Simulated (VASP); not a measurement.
# TmHOs in VASP: notebook

The runs below take TmHOs through relaxation of cell and atoms, with PBE.

Program: VASP 6.6.1. These are calculated values, not measurements. Logs are shortened: lines on timing, memory, paths and dates and some standing lists are left out, and cuts for length are marked.

## (1) The cell of the first run

The structure is hexagonal, space group P6_3/mmc (No. 194). The conventional cell has a = 3.554 Å, b = 3.554 Å, c = 8.810 Å, α = 90.00°, β = 90.00°, γ = 120.00°. Within 4.0 Å of Tm (site symmetry -3m) lie 6 H at 3.01 Å and 6 Os at 3.01 Å and 6 Tm at 3.55 Å. H (site symmetry -6m2) has 3 Os at 2.05 Å within 2.7 Å. Within 2.7 Å of Os (site symmetry -6m2) lie 3 H at 2.05 Å.

The cell was generated, and may not be a known phase.

## (2) Relaxation of cell and atoms, PBE

The input, INCAR:

```
SYSTEM = TmHOs
ALGO     = Normal         ! electronic algorithm
EDIFF    = 1E-7           ! SCF threshold, eV
EDIFFG   = -0.08          ! ionic threshold
ENCUT    = 600            ! plane-wave cutoff, eV
GGA      = PE             ! functional
GGA_COMPAT= .FALSE.      
IBRION   = 2              ! ionic algorithm
ISIF     = 3              ! what is computed and relaxed
ISMEAR   = 0              ! smearing method
LASPH    = .TRUE.         ! aspherical terms in the spheres
LCHARG   = .FALSE.        ! write CHGCAR
LMAXMIX  = 6              ! l up to which the mixer works
LREAL    = .FALSE.        ! projectors in reciprocal space
LWAVE    = .FALSE.        ! write WAVECAR
NELM     = 200            ! most SCF steps
NELMIN   = 4            
NSW      = 36             ! ionic steps
PREC     = Accurate       ! precision mode
SIGMA    = 0.2            ! smearing width, eV
```

The input, KPOINTS:

```
k-points
0
G
  5 5 2
  0 0 0
```

The input, POSCAR:

```
TmHOs
1.0
    3.5537284800      0.0000000000      0.0000000000
   -1.7768642400      3.0776191400      0.0000000000
    0.0000000000      0.0000000000      8.8104701700
Tm H Os
2 2 2
Direct
    0.0000000000      0.0000000000      0.0000000000
    0.0000000000      0.0000000000      0.5000000000
    0.3333333300      0.6666666700      0.7500000000
    0.6666666700      0.3333333300      0.2500000000
    0.3333333300      0.6666666700      0.2500000000
    0.6666666700      0.3333333300      0.7500000000
```

Potentials or basis: VASP PAW PBE potentials, release 64 (Tm_3, H, Os), 4f in core.

The run is started by

```bash
$ cat potpaw_PBE.64/Tm_3/POTCAR potpaw_PBE.64/H/POTCAR potpaw_PBE.64/Os/POTCAR > POTCAR
$ mpirun -np 1 vasp_std > vasp.out
```

OUTCAR:

```text
SYSTEM = TmHOs
   EDIFF = 1E-7
   EDIFFG = -0.08
   ENCUT = 600
   GGA = PE
   IBRION = 2
   ISIF = 3
   ISMEAR = 0
   LASPH = .TRUE.
   LREAL = .FALSE.
   NELM = 200
   NELMIN = 4
   NSW = 36
   PREC = Accurate

 ion  position               nearest neighbor table
   1  0.000  0.000  0.000-   5 3.01   6 3.01   5 3.01   6 3.01   6 3.01   5 3.01
   2  0.000  0.000  0.500-   5 3.01   6 3.01   5 3.01   6 3.01   6 3.01   5 3.01
   3  0.333  0.667  0.750-   6 2.05   6 2.05   6 2.05
   4  0.667  0.333  0.250-   5 2.05   5 2.05   5 2.05
   5  0.333  0.667  0.250-   4 2.05   4 2.05   4 2.05   1 3.01   2 3.01   2 3.01   1 3.01   2 3.01
                             1 3.01
   6  0.667  0.333  0.750-   3 2.05   3 2.05   3 2.05   1 3.01   2 3.01   1 3.01   2 3.01   1 3.01
                             2 3.01

  LATTYP: Found a hexagonal cell.
 ALAT       =     3.5537284800
 C/A-ratio  =     2.4792187190

  Lattice vectors:

 A1 = (   3.5537284800,   0.0000000000,   0.0000000000)
 A2 = (  -1.7768642400,   3.0776191400,   0.0000000000)
 A3 = (   0.0000000000,   0.0000000000,   8.8104701700)

Analysis of symmetry for initial positions (statically):
=====================================================================
 Subroutine PRICEL returns:
 Original cell was already a primitive cell.

 Routine SETGRP: Setting up the symmetry group for a
 hexagonal supercell.

 Subroutine GETGRP returns: Found 24 space group operations
 (whereof 12 operations were pure point group operations)
 out of a pool of 24 trial point group operations.

The static configuration has the point symmetry D_3d.
 The point group associated with its full space group is D_6h.

Analysis of symmetry for dynamics (positions and initial velocities):
=====================================================================
 Subroutine PRICEL returns:
 Original cell was already a primitive cell.

 Routine SETGRP: Setting up the symmetry group for a
 hexagonal supercell.

 Subroutine GETGRP returns: Found 24 space group operations
 (whereof 12 operations were pure point group operations)
 out of a pool of 24 trial point group operations.

The dynamic configuration has the point symmetry D_3d.
 The point group associated with its full space group is D_6h.

 Subroutine INISYM returns: Found 24 space group operations
 (whereof 12 operations are pure point group operations),
 and found     1 'primitive' translations

----------------------------------------------------------------------------------------

[... 75 lines left out ...]
 SYSTEM =  TmHOs
   PREC   = accura    normal or accurate (medium, high low for compatibility)
   ISTART =      0    job   : 0-new  1-cont  2-samecut
   ICHARG =      2    charge: 1-file 2-atom 10-const
   ISPIN  =      1    spin polarized calculation?
   LNONCOLLINEAR =      F non collinear calculations
   LSORBIT =      F    spin-orbit coupling
   LASPH  =      T    aspherical Exc in radial PAW
   ENCUT  =  600.0 eV  44.10 Ry    6.64 a.u.   7.10  7.10 17.60*2*pi/ulx,y,z
   NELM   =    200;   NELMIN=  4; NELMDL= -5     # of ELM steps
   EDIFF  = 0.1E-06   stopping-criterion for ELM
   LREAL  =      F    real-space projection
   EDIFFG = -.8E-01   stopping-criterion for IOM
   NSW    =     36    number of steps for IOM
   IBRION =      2    ionic relax: 0-MD 1-quasi-New 2-CG
   NFREE  =      1    steps in history (QN), initial steepest desc. (CG)
   ISIF   =      3    stress and relaxation
   ISYM   =      2    0-nonsym 1-usesym 2-fastsym
   POTIM  = 0.5000    time-step for ionic-motion
   TEBEG  =    0.0;   TEEND  =   0.0 temperature during run
   PSTRESS=    0.0 pullay stress
   NELECT =      36.0000    total number of electrons
   NUPDOWN=      -1.0000    fix difference up-down
   EMIN   =  10.00;   EMAX   =-10.00  energy-range for DOS
   EFERMI =   0.00;   METHOD = LEGACY
   ISMEAR =     0;   SIGMA  =   0.20  broadening in eV -4-tet -1-fermi 0-gaus
   EFERMI_NEDOS =   21; number of points for ismear=-14 and -15
   IALGO  =     38    algorithm
   IMIX   =      4    mixing-type and parameters
     AMIX     =   0.40;   BMIX     =  1.00
     AMIX_MAG =   1.60;   BMIX_MAG =  1.00
  volume/ion in A,a.u.               =      16.06       108.38
  Fermi-wavevector in a.u.,A,eV,Ry     =   1.179079  2.228136 18.915193  1.390227
  Thomas-Fermi vector in A             =   2.315396
   LORBIT       =      0    0 simple, 1 ext, 2 COOP (PROOUT), +10 PAW based schemes
   GGA     = PE    functional components
   LHFCALC =     F    Hartree Fock is set to
   AEXX    =    0.0000 exact exchange contribution
   IVDW    =     0    specifies the selected vdW correction
   LEPSILON=     F    determine dielectric tensor
   LRPA    =     F    only Hartree local field effects (RPA)
 conjugate gradient relaxation of ions
 non-spin polarized calculation
 Gauss-broadening in eV      SIGMA  =   0.20
  energy-cutoff  :      600.00
  volume of cell :       96.36
 maximum number of plane-waves:      3249
   NGX = 15   NGY = 15   NGZ = 35

--------------------------------------- Ionic step        1  -------------------------------------------

 number of electron      35.9999998 magnetization

 Free energy of the ion-electron system (eV)
  ---------------------------------------------------
  ext. energy  EPLUGINS =         0.00000000
  ---------------------------------------------------
  free energy    TOTEN  =       -37.09373978 eV

  energy without entropy =      -36.96821751  energy(sigma->0) =      -37.03097865

------------------------ aborting loop because EDIFF is reached ----------------------------------------

  FORCE on cell =-STRESS in cart. coord.  units (eV):
  Direction    XX          YY          ZZ          XY          YZ          ZX
  --------------------------------------------------------------------------------------
  -------------------------------------------------------------------------------------
  Total       -8.0161143     -8.0161143     -6.3329657      0.0000000      0.0000000      0.0000000
  in kB     -133.2834676   -133.2834675   -105.2978531      0.0000000      0.0000000      0.0000000
  external PRESSURE =    -123.9549294 kB  Pullay stress =       0.0000000 kB
[... 147 lines left out ...]
--------------------------------------- Ionic step        5  -------------------------------------------

 number of electron      36.0000002 magnetization

 Free energy of the ion-electron system (eV)
  ---------------------------------------------------
  ext. energy  EPLUGINS =         0.00000000
  ---------------------------------------------------
  free energy    TOTEN  =       -37.59594032 eV

  energy without entropy =      -37.46497225  energy(sigma->0) =      -37.53045628

 E-fermi :   5.1097     XC(G=0): -11.7335

 val. band max:        5.0886754781   @ k =   0.4000  -0.0000   0.5000
 cond. band min:       5.1228363528   @ k =   0.4000  -0.0000   0.0000
 fundamental gap:      0.0341608747
 Fermi energy:         5.1097425643

 k-point     1 :       0.0000    0.0000    0.0000
  band No.  band energies     occupation
      1     -19.6628      2.00000
      2     -19.5719      2.00000
      3     -19.3522      2.00000
      4     -19.3522      2.00000
      5     -19.3512      2.00000
      6     -19.3512      2.00000
[... 272 lines left out ...]
  FREE ENERGIE OF THE ION-ELECTRON SYSTEM (eV)
  ---------------------------------------------------
  free  energy   TOTEN  =       -37.5959403222 eV

  energy  without entropy=      -37.4649722451  energy(sigma->0) =      -37.53045628

 reached required accuracy - stopping structural energy minimisation
```

Run time: 89 s. Hardware: 1 thread of Intel Xeon 6975P-C (Granite Rapids), shared host; peak memory 0.24 GiB.

Results:

```
Free energy                           : -37.5959 eV
Relaxed volume                        : 14.21 Å³/atom
Relaxed cell                          : a = 3.359 Å, b = 3.359 Å, c = 8.730 Å, α = 90.00°, β = 90.00°, γ = 120.00°
Space group after relaxing (to 0.1 Å) : P6_3/mmc (No. 194)
Energy gained by relaxing             : 83.7 meV/atom
Ionic steps                           : 5
Pressure after relaxing               : 0.2 GPa
Band gap on the k mesh                : zero (bands 18 and 19 overlap by 1.39 eV)
```

Step by step:
| step | energy change (eV) | largest force (eV/Å) | pressure (GPa) | volume (Å³) |
| --- | --- | --- | --- | --- |
| 1 | 0.0000 | 0.0000 | -12.40 | 96.36 |
| 2 | -0.3120 | 0.0000 | 10.37 | 80.04 |
| 3 | -0.4731 | 0.0000 | 0.16 | 85.50 |
| 4 | -0.4937 | 0.0000 | 0.13 | 85.41 |
| 5 | -0.5022 | 0.0000 | 0.16 | 85.28 |

Final structure:
```
CELL_PARAMETERS angstrom
3.35857 0.00000 0.00000
-1.67928 2.90860 0.00000
0.00000 0.00000 8.72980
ATOMIC_POSITIONS crystal
Tm 0.00000 0.00000 0.00000
Tm 0.00000 0.00000 0.50000
H 0.33333 0.66667 0.75000
H 0.66667 0.33333 0.25000
Os 0.33333 0.66667 0.25000
Os 0.66667 0.33333 0.75000
```

Caveat: the k points lie up to 0.43 Å⁻¹ apart in the final cell, too coarse for converged energies and pressures of a metal; spin-orbit coupling is left out, which moves the levels of the heavy elements; the 4f electrons are frozen in the core, so they carry no moment and show no levels. Spin polarisation is off, so any magnetic state and its effect on volume and gap are missing.

## (3) Relaxation of cell and atoms, PBE

This run uses another cell than the first one, of 14.52 Å³/atom.

The input, INCAR:

```
SYSTEM = TmHOs
PREC     = Accurate       ! precision mode
ENCUT    = 600            ! plane-wave cutoff, eV
EDIFF    = 1E-7           ! SCF threshold, eV
ISMEAR   = 0              ! smearing method
SIGMA    = 0.2            ! smearing width, eV
LREAL    = .FALSE.        ! projectors in reciprocal space
LASPH    = .TRUE.         ! aspherical terms in the spheres
NELM     = 200            ! most SCF steps
ALGO     = Normal         ! electronic algorithm
ISIF     = 3              ! what is computed and relaxed
LWAVE    = .FALSE.        ! write WAVECAR
LCHARG   = .FALSE.        ! write CHGCAR
GGA      = PE             ! functional
IBRION   = 2              ! ionic algorithm
NSW      = 36             ! ionic steps
EDIFFG   = -0.08          ! ionic threshold
GGA_COMPAT= .FALSE.      
NELMIN   = 4            
LMAXMIX  = 6              ! l up to which the mixer works
```

The input, KPOINTS:

```
regular mesh
0
G
  5 5 3
  0 0 0
```

The input, POSCAR:

```
TmHOs
1.0
    4.0299691200      0.0000000000      0.0000000000
   -2.0149845600      3.4900556400      0.0000000000
    0.0000000000      0.0000000000      6.1956079500
Tm H Os
2 2 2
Direct
    0.0000000000      0.0000000000      0.5000000000
    0.0000000000      0.0000000000      0.0000000000
    0.3333333300      0.6666666700      0.2519228500
    0.6666666700      0.3333333300      0.7480771500
    0.3333333300      0.6666666700      0.7489700900
    0.6666666700      0.3333333300      0.2510299100
```

Potentials or basis: VASP PAW PBE potentials, release 64 (Tm_3, H, Os), 4f in core.

The run is started by

```bash
$ cat potpaw_PBE.64/Tm_3/POTCAR potpaw_PBE.64/H/POTCAR potpaw_PBE.64/Os/POTCAR > POTCAR
$ mpirun -np 1 vasp_std > vasp.out
```

OUTCAR:

```text
SYSTEM = TmHOs
   PREC = Accurate
   ENCUT = 600
   EDIFF = 1E-7
   ISMEAR = 0
   LREAL = .FALSE.
   LASPH = .TRUE.
   NELM = 200
   ISIF = 3
   GGA = PE
   IBRION = 2
   NSW = 36
   EDIFFG = -0.08
   NELMIN = 4

 ion  position               nearest neighbor table
   1  0.000  0.000  0.500-   5 2.79   6 2.79   6 2.79   5 2.79   6 2.79   5 2.79   2 3.10   2 3.10

   2  0.000  0.000  0.000-   5 2.80   6 2.80   6 2.80   5 2.80   6 2.80   5 2.80   1 3.10   1 3.10

   3  0.333  0.667  0.252-
   4  0.667  0.333  0.748-
   5  0.333  0.667  0.749-   1 2.79   1 2.79   1 2.79   2 2.80   2 2.80   2 2.80
   6  0.667  0.333  0.251-   1 2.79   1 2.79   1 2.79   2 2.80   2 2.80   2 2.80

  LATTYP: Found a hexagonal cell.
 ALAT       =     4.0299691200
 C/A-ratio  =     1.5373834800

  Lattice vectors:

 A1 = (   4.0299691200,   0.0000000000,   0.0000000000)
 A2 = (  -2.0149845600,   3.4900556400,   0.0000000000)
 A3 = (   0.0000000000,   0.0000000000,   6.1956079500)

Analysis of symmetry for initial positions (statically):
=====================================================================
 Subroutine PRICEL returns:
 Original cell was already a primitive cell.

[... 152 lines left out ...]
 maximum number of plane-waves:      2922
   NGX = 17   NGY = 17   NGZ = 25

--------------------------------------- Ionic step        1  -------------------------------------------

 number of electron      36.0000000 magnetization

 Free energy of the ion-electron system (eV)
  ---------------------------------------------------
  ext. energy  EPLUGINS =         0.00000000
  ---------------------------------------------------
  free energy    TOTEN  =       -34.75529481 eV

  energy without entropy =      -34.66696496  energy(sigma->0) =      -34.71112989

------------------------ aborting loop because EDIFF is reached ----------------------------------------

  FORCE on cell =-STRESS in cart. coord.  units (eV):
  Direction    XX          YY          ZZ          XY          YZ          ZX
  --------------------------------------------------------------------------------------
  -------------------------------------------------------------------------------------
  Total       -2.6390225     -2.6390225     11.0863315      0.0000000      0.0000000      0.0000000
  in kB      -48.5216629    -48.5216630    203.8357927      0.0000000      0.0000000      0.0000000
  external PRESSURE =      35.5974889 kB  Pullay stress =       0.0000000 kB
[... 307 lines left out ...]
--------------------------------------- Ionic step        9  -------------------------------------------

 number of electron      36.0000009 magnetization

 Free energy of the ion-electron system (eV)
  ---------------------------------------------------
  ext. energy  EPLUGINS =         0.00000000
  ---------------------------------------------------
  free energy    TOTEN  =       -37.64001754 eV

  energy without entropy =      -37.53562672  energy(sigma->0) =      -37.58782213

 E-fermi :   5.1018     XC(G=0): -11.7077

 val. band max:        5.0733780955   @ k =   0.2000   0.2000   0.3333
 cond. band min:       5.1291259732   @ k =   0.4000   0.2000   0.0000
 fundamental gap:      0.0557478777
 Fermi energy:         5.1018356717

 k-point     1 :       0.0000    0.0000    0.0000
  band No.  band energies     occupation
      1     -19.7202      2.00000
      2     -19.6215      2.00000
      3     -19.4297      2.00000
      4     -19.4297      2.00000
      5     -19.4269      2.00000
      6     -19.4269      2.00000
[... 322 lines left out ...]
  FREE ENERGIE OF THE ION-ELECTRON SYSTEM (eV)
  ---------------------------------------------------
  free  energy   TOTEN  =       -37.6400175381 eV

  energy  without entropy=      -37.5356267158  energy(sigma->0) =      -37.58782213

 reached required accuracy - stopping structural energy minimisation
```

It took 2.6 min on 1 thread of Intel Xeon 6975P-C (Granite Rapids), shared host; peak memory 0.24 GiB.

What came out:

```
Free energy                           : -37.6400 eV
Relaxed volume                        : 14.28 Å³/atom
Relaxed cell                          : a = 3.393 Å, b = 3.393 Å, c = 8.593 Å, α = 90.00°, β = 90.00°, γ = 120.00°
Space group after relaxing (to 0.1 Å) : P6_3/mmc (No. 194)
Energy gained by relaxing             : 480.8 meV/atom
Ionic steps                           : 9
Pressure after relaxing               : -0.4 GPa
Band gap on the k mesh                : zero (bands 18 and 19 overlap by 1.43 eV)
```

Forces on the atoms (eV/Å):
```
Tm   0.000  0.000  0.000
Tm   0.000  0.000  0.000
H    0.000  0.000 -0.001
H    0.000  0.000  0.001
Os   0.000  0.000 -0.002
Os   0.000  0.000  0.002
```

The path:
| step | energy change (eV) | largest force (eV/Å) | pressure (GPa) | volume (Å³) |
| --- | --- | --- | --- | --- |
| 1 | 0.0000 | 0.0295 | 3.56 | 87.14 |
| 2 | -0.9982 | 0.0394 | -2.13 | 90.92 |
| 3 | -2.0846 | 0.0108 | -13.51 | 99.00 |
| 4 | -2.5719 | 0.0090 | -10.57 | 94.05 |
| 5 | -2.7012 | 0.0092 | -8.35 | 91.53 |
| 6 | -2.6394 | 0.0110 | -1.78 | 86.32 |
| 7 | -2.7306 | 0.0084 | -6.83 | 90.10 |
| 8 | -2.8630 | 0.0050 | -2.78 | 87.17 |
| 9 | -2.8847 | 0.0025 | -0.43 | 85.67 |

Final structure:
```
Tm H Os
1.0
     3.39295    0.00000    0.00000
    -1.69648    2.93838    0.00000
     0.00000    0.00000    8.59329
Tm H Os
2 2 2
Direct
  0.00000 0.00000 0.50000
  0.00000 0.00000 0.00000
  0.33333 0.66667 0.25187
  0.66667 0.33333 0.74813
  0.33333 0.66667 0.74996
  0.66667 0.33333 0.25004
```

Levels at points of the mesh, in eV from the Fermi level:
```tsv
k point	band 16	band 17	band 18	band 19	band 20	band 21	band 22
(0.00, 0.00, 0.00)	-1.64	-1.37	-0.55	-0.55	2.02	2.38	2.38
```

Caveat: the k points lie up to 0.43 Å⁻¹ apart in the final cell, too coarse for converged energies and pressures of a metal; a cell axis changed by over 15 % at a fixed basis, so the end point is rough; spin-orbit coupling is left out, which moves the levels of the heavy elements; the 4f electrons are frozen in the core, so they carry no moment and show no levels. Spin polarisation is off, so any magnetic state and its effect on volume and gap are missing.

The gap in the log of VASP goes by the Fermi energy; the results here count the filled bands.